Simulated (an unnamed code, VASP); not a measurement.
**Sr3Zn: VASP beside the unnamed code**

The input INCAR:

```
SYSTEM = Sr3Zn
PREC = Accurate ; ENCUT = 520
EDIFF = 1E-6 ; ISMEAR = -1
SIGMA = 0.05 ; LREAL = .FALSE.
LASPH = .TRUE. ; NELM = 80
ALGO = Normal ; ISIF = 2
LWAVE = .FALSE. ; LCHARG = .TRUE.
GGA = PE ; LELF = .TRUE.
LVHAR = .TRUE. ; NBANDS = 29
```

KPOINTS

```
Automatic mesh
0
G
  4 4 4
  0 0 0
```

Contents of POSCAR:

```
Sr3Zn
1.0
    5.4799420000      0.0000000000      0.0000000000
    0.0000000000      5.4799420000      0.0000000000
    0.0000000000      0.0000000000      5.4799420000
Sr Zn
3 1
Direct
    0.5182483683      0.0000000000      0.5000000000
    0.5000000000      0.5000000000      0.0000000000
    0.0000000000      0.5000000000      0.5000000000
    0.0000000000      0.0000000000      0.0000000000
```

Input for the unnamed code:

```yaml
crystal:
  lattice:
    - [5.479942, 0.0, 0.0]
    - [0.0, 5.479942, 0.0]
    - [0.0, 0.0, 5.479942]
  atoms:
    - { symbol: Sr, position: [0.5182483683221465, 0.0, 0.5] }
    - { symbol: Sr, position: [0.5, 0.5, 0.0] }
    - { symbol: Sr, position: [0.0, 0.5, 0.5] }
    - { symbol: Zn, position: [0.0, 0.0, 0.0] }
kpoints:
  mp_grid:
    grid: [4, 4, 4]
hamiltonian:
  xc: pbe
scf:
  occupations:
    method: fermi_dirac
    width: 0.05
output:
  forces: true
```

Alike in both runs: task single point; functional PBE; k mesh 4 × 4 × 4; occupations fermi-dirac, width 0.05 eV; no spin polarisation.

|  | VASP | unnamed code |
| --- | --- | --- |
| version | VASP 6.6.1 | unnamed code |
| potentials or method | VASP PAW PBE potentials, release 64 (Sr_sv, Zn) | plane waves, PAW |
| plane-wave cutoff (eV) | 520 | 420 |
| valence electrons in the cell | 42 | 42 |

|  | VASP | unnamed code | unnamed code less VASP |
| --- | --- | --- | --- |
| rms of the force components (eV/Å) | 0.065 | 0.065 | -0.0002 |

Atom by atom the forces differ by 0.000 eV/Å (rms over components).
